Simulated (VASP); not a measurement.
# Cl (Im-3m) in VASP: relaxation of cell and atoms with LDA

Aim: the relaxation of cell and atoms of Cl with LDA.

All numbers are computed with VASP 6.6.1; they aren't measurements. Logs are shortened: lines on timing, memory, paths and dates and some standing lists are left out, and cuts for length are marked.

**1. The cell of the first run**

The structure is cubic, space group Im-3m (No. 229). The conventional cell has a = 2.818 Å, b = 2.818 Å, c = 2.818 Å, α = 90.00°, β = 90.00°, γ = 90.00°. Within 3.2 Å of Cl (site symmetry m-3m) lie 14 Cl at 2.44 to 2.82 Å.

**2. Relaxation of cell and atoms, LDA, target pressure 81 GPa, at which the enthalpy is minimised**

File INCAR:

```
PREC = Accurate
ENCUT = 500
EDIFF = 1E-7
ISMEAR = -1
SIGMA = 0.1
LREAL = False
LASPH = True
NELM = 120
ALGO = Normal
ISIF = 3
LWAVE = False
LCHARG = False
IBRION = 2
NSW = 60
EDIFFG = -0.005
PSTRESS = 810.0
GGA_COMPAT = False
NELMIN = 4
```

File KPOINTS:

```
Automatic mesh
0
Gamma
  18 18 18
```

File POSCAR:

```
Cl
1.0
   -1.4089160335      1.4089160335      1.4089160335
    1.4089160335     -1.4089160335      1.4089160335
    1.4089160335      1.4089160335     -1.4089160335
Cl
1
Direct
    0.0000000000      0.0000000000      0.0000000000
```

Potentials or basis: VASP PAW LDA potentials, release 64 (Cl).

Started as:

```bash
cat potpaw_LDA.64/Cl/POTCAR > POTCAR
mpirun -np 1 vasp_std > vasp.out
```

OUTCAR:

```text
PREC = Accurate
   ENCUT = 500
   EDIFF = 1E-7
   ISMEAR = -1
   LREAL = False
   LASPH = True
   NELM = 120
   ISIF = 3
   IBRION = 2
   NSW = 60
   EDIFFG = -0.005
   PSTRESS = 810.0
   NELMIN = 4

 ion  position               nearest neighbor table
   1  0.000  0.000  0.000-

  LATTYP: Found a body centered cubic cell.
 ALAT       =     2.8178320670

  Lattice vectors:

 A1 = (  -1.4089160335,   1.4089160335,   1.4089160335)
 A2 = (   1.4089160335,  -1.4089160335,   1.4089160335)
 A3 = (   1.4089160335,   1.4089160335,  -1.4089160335)

Analysis of symmetry for initial positions (statically):
=====================================================================
 Subroutine PRICEL returns:
 Original cell was already a primitive cell.

 Routine SETGRP: Setting up the symmetry group for a
 body centered cubic supercell.

 Subroutine GETGRP returns: Found 48 space group operations
 (whereof 48 operations were pure point group operations)
 out of a pool of 48 trial point group operations.

The static configuration has the point symmetry O_h .

Analysis of symmetry for dynamics (positions and initial velocities):
=====================================================================
 Subroutine PRICEL returns:
 Original cell was already a primitive cell.

 Routine SETGRP: Setting up the symmetry group for a
 body centered cubic supercell.

 Subroutine GETGRP returns: Found 48 space group operations
 (whereof 48 operations were pure point group operations)
 out of a pool of 48 trial point group operations.

The dynamic configuration has the point symmetry O_h .

 Subroutine INISYM returns: Found 48 space group operations
 (whereof 48 operations are pure point group operations),
 and found     1 'primitive' translations

----------------------------------------------------------------------------------------

                                     Primitive cell

  volume of cell :      11.1870

  direct lattice vectors                    reciprocal lattice vectors
    -1.408916033  1.408916033  1.408916033     0.000000000  0.354882752  0.354882752
     1.408916033 -1.408916033  1.408916033     0.354882752  0.000000000  0.354882752
     1.408916033  1.408916033 -1.408916033     0.354882752  0.354882752  0.000000000

[... 88 lines left out ...]
   ISYM   =      2    0-nonsym 1-usesym 2-fastsym
   POTIM  = 0.5000    time-step for ionic-motion
   TEBEG  =    0.0;   TEEND  =   0.0 temperature during run
   PSTRESS=  810.0 pullay stress
   NELECT =       7.0000    total number of electrons
   NUPDOWN=      -1.0000    fix difference up-down
   EMIN   =  10.00;   EMAX   =-10.00  energy-range for DOS
   EFERMI =   0.00;   METHOD = LEGACY
   ISMEAR =    -1;   SIGMA  =   0.10  broadening in eV -4-tet -1-fermi 0-gaus
   EFERMI_NEDOS =   21; number of points for ismear=-14 and -15
   IALGO  =     38    algorithm
   IMIX   =      4    mixing-type and parameters
     AMIX     =   0.40;   BMIX     =  1.00
     AMIX_MAG =   1.60;   BMIX_MAG =  1.00
  volume/ion in A,a.u.               =      11.19        75.49
  Fermi-wavevector in a.u.,A,eV,Ry     =   1.400240  2.646069 26.676553  1.960671
  Thomas-Fermi vector in A             =   2.523220
   LORBIT       =      0    0 simple, 1 ext, 2 COOP (PROOUT), +10 PAW based schemes
   GGA     = CA    functional components
   LHFCALC =     F    Hartree Fock is set to
   AEXX    =    0.0000 exact exchange contribution
   IVDW    =     0    specifies the selected vdW correction
   LEPSILON=     F    determine dielectric tensor
   LRPA    =     F    only Hartree local field effects (RPA)
 conjugate gradient relaxation of ions
 non-spin polarized calculation
  energy-cutoff  :      500.00
  volume of cell :       11.19
 maximum number of plane-waves:       321
 NGX is ok and might be reduce to    18

--------------------------------------- Ionic step        1  -------------------------------------------

 number of electron       7.0000002 magnetization

 Free energy of the ion-electron system (eV)
  ---------------------------------------------------
  ext. energy  EPLUGINS =         0.00000000
  ---------------------------------------------------
  free energy    TOTEN  =        -0.37863815 eV

  energy without entropy =       -0.35116371  energy(sigma->0) =       -0.36490093

------------------------ aborting loop because EDIFF is reached ----------------------------------------

  FORCE on cell =-STRESS in cart. coord.  units (eV):
  Direction    XX          YY          ZZ          XY          YZ          ZX
  --------------------------------------------------------------------------------------
  -------------------------------------------------------------------------------------
  Total        5.9929331      5.9929331      5.9929331      0.0000000     -0.0000000      0.0000000
  in kB      858.2912539    858.2912539    858.2912539      0.0000000     -0.0000000      0.0000000
  external PRESSURE =      48.2912539 kB  Pullay stress =     810.0000000 kB
[... 61 lines left out ...]
--------------------------------------- Ionic step        3  -------------------------------------------

 number of electron       7.0000003 magnetization

 Free energy of the ion-electron system (eV)
  ---------------------------------------------------
  ext. energy  EPLUGINS =         0.00000000
  ---------------------------------------------------
  free energy    TOTEN  =        -0.46137450 eV

  energy without entropy =       -0.43338195  energy(sigma->0) =       -0.44737823

 E-fermi :  11.8321     XC(G=0): -13.0696

 val. band max:       11.8272784113   @ k =  -0.3333   0.5000   0.1111
 cond. band min:      11.8398061350   @ k =  -0.3889   0.3889   0.1111
 fundamental gap:      0.0125277237
 Fermi energy:        11.8320973710

 k-point     1 :       0.0000    0.0000    0.0000
  band No.  band energies     occupation
      1     -10.3463      2.00000
      2      13.9754      0.00000
      3      13.9754      0.00000
      4      13.9754      0.00000
      5      25.2561      0.00000
      6      25.2561      0.00000
      7      25.2561      0.00000
[... 221 lines left out ...]
 k-point    24 :       0.3889    0.1111    0.0000
  band No.  band energies     occupation
      1      -4.7850      2.00000
      2       1.6873      2.00000
      3       8.9388      2.00000
      4      12.1080      0.11913
      5      20.4698      0.00000
      6      22.1426      0.00000
      7      30.4468      0.00000

 [... further k-points ...]

------------------------ aborting loop because EDIFF is reached ----------------------------------------

  FORCE on cell =-STRESS in cart. coord.  units (eV):
  Direction    XX          YY          ZZ          XY          YZ          ZX
  --------------------------------------------------------------------------------------
  -------------------------------------------------------------------------------------
  Total        5.7320151      5.7320151      5.7320151      0.0000000      0.0000000      0.0000000
  in kB      809.4180800    809.4180800    809.4180800      0.0000000      0.0000000      0.0000000
  external PRESSURE =      -0.5819200 kB  Pullay stress =     810.0000000 kB
[... 20 lines left out ...]
  energy  without entropy=       -0.4333819521  energy(sigma->0) =       -0.44737823

  enthalpy is  TOTEN    =         5.2747615328 eV   P V=        5.7361360323

 reached required accuracy - stopping structural energy minimisation
```

OSZICAR:

```text
N       E                     dE             d eps       ncg     rms          rms(c)
DAV:   1     0.149934351989E+02    0.14993E+02   -0.35486E+03  2919   0.798E+02
[... 18 lines left out ...]
       N       E                     dE             d eps       ncg     rms          rms(c)
DAV:   1    -0.490625270961E+00    0.15670E+00   -0.87670E-01  2730   0.824E+00    0.142E+00
DAV:   2    -0.467523349622E+00    0.23102E-01   -0.32348E-02  3213   0.163E+00    0.808E-01
DAV:   3    -0.461435034577E+00    0.60883E-02   -0.19929E-02  2835   0.111E+00    0.569E-01
DAV:   4    -0.461395229373E+00    0.39805E-04   -0.14141E-04  4116   0.128E-01    0.226E-01
DAV:   5    -0.461374483698E+00    0.20746E-04   -0.23818E-05  3003   0.393E-02    0.188E-02
DAV:   6    -0.461374499586E+00   -0.15889E-07   -0.11380E-07  3563   0.416E-03
   3 F= 0.52747615E+01 E0= 0.52887578E+01  d E =-.234456E-02
```

CONTCAR:

```text
Cl
   1.00000000000000
    -1.4155601824162944    1.4155601824162944    1.4155601824162944
     1.4155601824162944   -1.4155601824162944    1.4155601824162944
     1.4155601824162944    1.4155601824162944   -1.4155601824162944
  Cl
     1
Direct
     0.0000000000000000    0.0000000000000000    0.0000000000000000

  0.00000000E+00  0.00000000E+00  0.00000000E+00
```

Run time: 27 s. Hardware: 1 thread of Intel Xeon 8481C, shared host; peak memory 0.12 GiB.

Results:

```yaml
Free_energy: -0.4614 eV
Relaxed_volume: 11.35 Å³/atom
Relaxed_cell: a = 2.452 Å, b = 2.452 Å, c = 2.452 Å, α = 109.47°, β = 109.47°, γ = 109.47°
Space_group_after_relaxing_to_0.1_Å: Im-3m (No. 229)
Energy_change_on_relaxing_the_run_minimises_the_enthalpy: -82.7 meV/atom
Ionic_steps: 3
Pressure_after_relaxing: 80.9 GPa
Band_gap_on_the_k_mesh: zero (an odd number of electrons rules out a gap without spin polarisation)
```

The path:
```tsv
step	energy change (eV)	largest force (eV/Å)	pressure (GPa)	volume (Å³)
1	0.0000	0.0000	85.83	11.19
2	-0.2687	0.0000	69.83	11.74
3	-0.0827	0.0000	80.94	11.35
```

Final structure:
```yaml
crystal:
  lattice:
    - [-1.41556, 1.41556, 1.41556]
    - [1.41556, -1.41556, 1.41556]
    - [1.41556, 1.41556, -1.41556]
  atoms:
    - { symbol: Cl, position: [0.00000, 0.00000, 0.00000] }
```

Levels at points of the mesh, in eV from the Fermi level:
```tsv
k point	band 2	band 3	band 4	band 5	band 6	band 7
(0.00, 0.00, 0.00)	2.14	2.14	2.14	13.42	13.42	13.42
(0.50, 0.00, 0.00)	-11.00	-1.71	1.08	7.74	8.43	20.92
(0.50, 0.50, 0.50)	-6.14	-6.14	-6.14	2.99	2.99	26.06
```

Caveat: the cell is relaxed towards a set pressure, so the run minimises the enthalpy, not the energy; an odd number of electrons without spin polarisation forces a metal; a magnetic or distorted state may lie lower.
